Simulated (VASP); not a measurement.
# Al3H in VASP: single point with RPBE

Aim: the single point of Al3H with RPBE.

Everything below comes from runs of VASP 6.6.1. Logs are shortened: lines on timing, memory, paths and dates and some standing lists are left out, and cuts for length are marked.

### Step 1. The cell of the first run

The cell holds a slab with vacuum, 4 atoms: a = 2.857 Å, b = 2.857 Å, c = 20.101 Å, α = 90.00°, β = 90.00°, γ = 120.00°.

### Step 2. Single point, RPBE

Contents of INCAR:

```
SYSTEM = Al3H
ALGO     = Normal         ! electronic algorithm
DIPOL    = 0.5 0.5 0.360
EDIFF    = 1E-6           ! SCF threshold, eV
ENCUT    = 400            ! plane-wave cutoff, eV
GGA      = RP             ! functional
GGA_COMPAT= .FALSE.      
IDIPOL   = 3            
ISIF     = 2              ! what is computed and relaxed
ISMEAR   = 0              ! smearing method
LASPH    = .TRUE.         ! aspherical terms in the spheres
LCHARG   = .FALSE.        ! write CHGCAR
LDIPOL   = .TRUE.       
LREAL    = .FALSE.        ! projectors in reciprocal space
LWAVE    = .FALSE.        ! write WAVECAR
NBANDS   = 13             ! bands
NELM     = 120            ! most SCF steps
NELMDL   = -8           
PREC     = Accurate       ! precision mode
SIGMA    = 0.1            ! smearing width, eV
```

Contents of KPOINTS:

```
k-points
0
G
  9 9 1
  0 0 0
```

Contents of POSCAR:

```
Al3H
1.0
    2.8567582918      0.0000000000      0.0000000000
   -1.4283791459      2.4740252532      0.0000000000
    0.0000000000      0.0000000000     20.1013782055
Al H
3 1
Direct
    0.6666666667      0.3333333334      0.1989913308
    0.3333333333      0.6666666666      0.3134471548
    0.0000000000      0.0000000000      0.4278999240
    0.3333333333      0.1666666667      0.4980883351
```

Potentials or basis: VASP PAW PBE potentials, release 64 (Al, H).

Launch:

```bash
cat potpaw_PBE.64/Al/POTCAR potpaw_PBE.64/H/POTCAR > POTCAR
mpirun -np 1 vasp_std > vasp.out
```

OUTCAR:

```text
SYSTEM = Al3H
   EDIFF = 1E-6
   ENCUT = 400
   GGA = RP
   ISIF = 2
   ISMEAR = 0
   LASPH = .TRUE.
   LREAL = .FALSE.
   NELM = 120
   NELMDL = -8
   PREC = Accurate

 ion  position               nearest neighbor table
   1  0.667  0.333  0.199-   2 2.83   2 2.83   2 2.83
   2  0.333  0.667  0.313-   3 2.83   3 2.83   3 2.83   1 2.83   1 2.83   1 2.83
   3  0.000  0.000  0.428-   4 1.63   2 2.83   2 2.83   2 2.83
   4  0.333  0.167  0.498-   3 1.63

  LATTYP: Found a hexagonal cell.
 ALAT       =     2.8567582918
 C/A-ratio  =     7.0364294603

  Lattice vectors:

 A1 = (   2.8567582918,   0.0000000000,   0.0000000000)
 A2 = (  -1.4283791459,   2.4740252532,   0.0000000000)
 A3 = (   0.0000000000,   0.0000000000,  20.1013782055)

Analysis of symmetry for initial positions (statically):
=====================================================================
 Subroutine PRICEL returns:
 Original cell was already a primitive cell.

 Routine SETGRP: Setting up the symmetry group for a
 hexagonal supercell.

 Subroutine GETGRP returns: Found  2 space group operations
 (whereof  2 operations were pure point group operations)
 out of a pool of 24 trial point group operations.

The static configuration has the point symmetry C_1h.

Analysis of symmetry for dynamics (positions and initial velocities):
=====================================================================
 Subroutine PRICEL returns:
 Original cell was already a primitive cell.

 Routine SETGRP: Setting up the symmetry group for a
 hexagonal supercell.

 Subroutine GETGRP returns: Found  2 space group operations
 (whereof  2 operations were pure point group operations)
 out of a pool of 24 trial point group operations.

The dynamic configuration has the point symmetry C_1h.

 Subroutine INISYM returns: Found  2 space group operations
 (whereof  2 operations are pure point group operations),
 and found     1 'primitive' translations

----------------------------------------------------------------------------------------

                                     Primitive cell

  volume of cell :     142.0704

  direct lattice vectors                    reciprocal lattice vectors
     2.856758292  0.000000000  0.000000000     0.350047116  0.202099796  0.000000000
[... 106 lines left out ...]
   IALGO  =     38    algorithm
   IMIX   =      4    mixing-type and parameters
     AMIX     =   0.40;   BMIX     =  1.00
     AMIX_MAG =   1.60;   BMIX_MAG =  1.00
  volume/ion in A,a.u.               =      35.52       239.68
  Fermi-wavevector in a.u.,A,eV,Ry     =   0.675938  1.277338  6.216400  0.456892
  Thomas-Fermi vector in A             =   1.753103
   LORBIT       =      0    0 simple, 1 ext, 2 COOP (PROOUT), +10 PAW based schemes
   GGA     = RP    functional components
   LHFCALC =     F    Hartree Fock is set to
   AEXX    =    0.0000 exact exchange contribution
   IVDW    =     0    specifies the selected vdW correction
   LEPSILON=     F    determine dielectric tensor
   LRPA    =     F    only Hartree local field effects (RPA)
 non-spin polarized calculation
 Gauss-broadening in eV      SIGMA  =   0.10
  energy-cutoff  :      400.00
  volume of cell :      142.07
 maximum number of plane-waves:      2603
   NGX =  9   NGY =  9   NGZ = 65

 number of electron      10.0000000 magnetization

 dipolmoment           0.000000      0.000000     -0.025022 electrons x Angstroem

 number of electron       9.9999999 magnetization

 dipolmoment           0.000000      0.000000      0.040911 electrons x Angstroem

 Free energy of the ion-electron system (eV)
  ---------------------------------------------------
  ext. energy  EPLUGINS =         0.00000000
  ---------------------------------------------------
  free energy    TOTEN  =       -12.78735790 eV

  energy without entropy =      -12.77833426  energy(sigma->0) =      -12.78284608

 E-fermi :   0.0554     XC(G=0):  -4.6374

 val. band max:       -0.0057365409   @ k =  -0.1111  -0.4444   0.0000
 cond. band min:       0.0636992367   @ k =   0.3333   0.1111   0.0000
 fundamental gap:      0.0694357776
 Fermi energy:         0.0554080069

 k-point     1 :       0.0000    0.0000    0.0000
  band No.  band energies     occupation
      1     -10.6865      2.00000
      2      -9.2276      2.00000
      3      -6.9487      2.00000
      4      -4.1400      2.00000
      5      -0.6197      2.00000
      6       2.5882      0.00000
      7       3.9418      0.00000
      8       5.0097      0.00000
      9       5.4372      0.00000
     10       7.4699      0.00000
     11       7.9684      0.00000
     12      10.2440      0.00000
     13      11.1917      0.00000
[... 354 lines left out ...]
  band No.  band energies     occupation
      1      -5.2201      2.00000
      2      -4.1101      2.00000
      3      -2.7125      2.00000
      4      -2.4390      2.00000
      5      -0.8732      2.00000
      6      -0.0433      1.83726
      7       0.5147      0.00000
      8       1.6790      0.00000
      9       2.2280      0.00000
     10       3.6362      0.00000
     11       4.5202      0.00000
     12       5.4774      0.00000
     13       6.8933      0.00000

 [... further k-points ...]

------------------------ aborting loop because EDIFF is reached ----------------------------------------

 vacuum level on the upper side and lower side of the slab       (xc-potential included)         0.461        -0.646

  FORCE on cell =-STRESS in cart. coord.  units (eV):
  Direction    XX          YY          ZZ          XY          YZ          ZX
  --------------------------------------------------------------------------------------
  -------------------------------------------------------------------------------------
  Total        0.5349863      0.1964983      0.2148063      0.2931392     -0.0631306     -0.1093454
  in kB        6.0332283      2.2159803      2.4224462      3.3058338     -0.7119458     -1.2331263
  external PRESSURE =       3.5572183 kB  Pullay stress =       0.0000000 kB

 VOLUME and BASIS-vectors are now :
 -----------------------------------------------------------------------------
  energy-cutoff  :      400.00
  volume of cell :      142.07
      direct lattice vectors                 reciprocal lattice vectors
     2.856758292  0.000000000  0.000000000     0.350047116  0.202099796  0.000000000
    -1.428379146  2.474025253  0.000000000     0.000000000  0.404199593  0.000000000
     0.000000000  0.000000000 20.101378206     0.000000000  0.000000000  0.049747833

 POSITION                                       TOTAL-FORCE (eV/Angst)
 -----------------------------------------------------------------------------------
      1.42838      0.82468      4.00000         0.048510      0.028007     -0.204546
     -0.00000      1.64935      6.30072        -0.016975     -0.009800      0.303150
      0.00000      0.00000      8.60138        -0.086867     -0.050153     -0.122874
      0.71419      0.41234     10.01226         0.055332      0.031946      0.024270
 -----------------------------------------------------------------------------------
    total drift:                               -0.000034     -0.000020     -0.000021

  FREE ENERGIE OF THE ION-ELECTRON SYSTEM (eV)
  ---------------------------------------------------
  free  energy   TOTEN  =       -12.7873579006 eV

  energy  without entropy=      -12.7783342565  energy(sigma->0) =      -12.78284608

 vacuum level on the upper side and lower side of the slab         4.875         3.782
```

stdout:

```text
POSCAR found type information on POSCAR AlH
 POSCAR found :  2 types and       4 ions
 scaLAPACK will be used
 -----------------------------------------------------------------------------
|                                                                             |
|                                                                             |
|     You enforced a specific xc type in the INCAR file but a different       |
|     I HOPE YOU KNOW WHAT YOU ARE DOING!                                     |
|                                                                             |
 -----------------------------------------------------------------------------

 LDA part: xc-table for (Slater+PW92), standard interpolation
 POSCAR, INCAR and KPOINTS ok, starting setup
 FFT: planning ... GRIDC
 FFT: planning ... GRID_SOFT
 FFT: planning ... GRID
 WAVECAR not read
 entering main loop
```

It took 80 s on 1 thread of Intel Xeon 8481C, shared host; peak memory 0.22 GiB.

What came out:

```
Free energy            : -12.7874 eV
Largest force          : 0.304 eV/Å
Band gap on the k mesh : zero (bands 5 and 6 overlap by 1.81 eV)
```

Forces in eV/Å, atoms in the order of the input:
```
Al   0.049  0.028 -0.205
Al  -0.017 -0.010  0.303
Al  -0.087 -0.050 -0.123
H    0.055  0.032  0.024
```

Caveat: the PAW data sets were made with another functional, which shifts forces and pressure a little.

The gap in the log of VASP goes by the Fermi energy; the results here count the filled bands.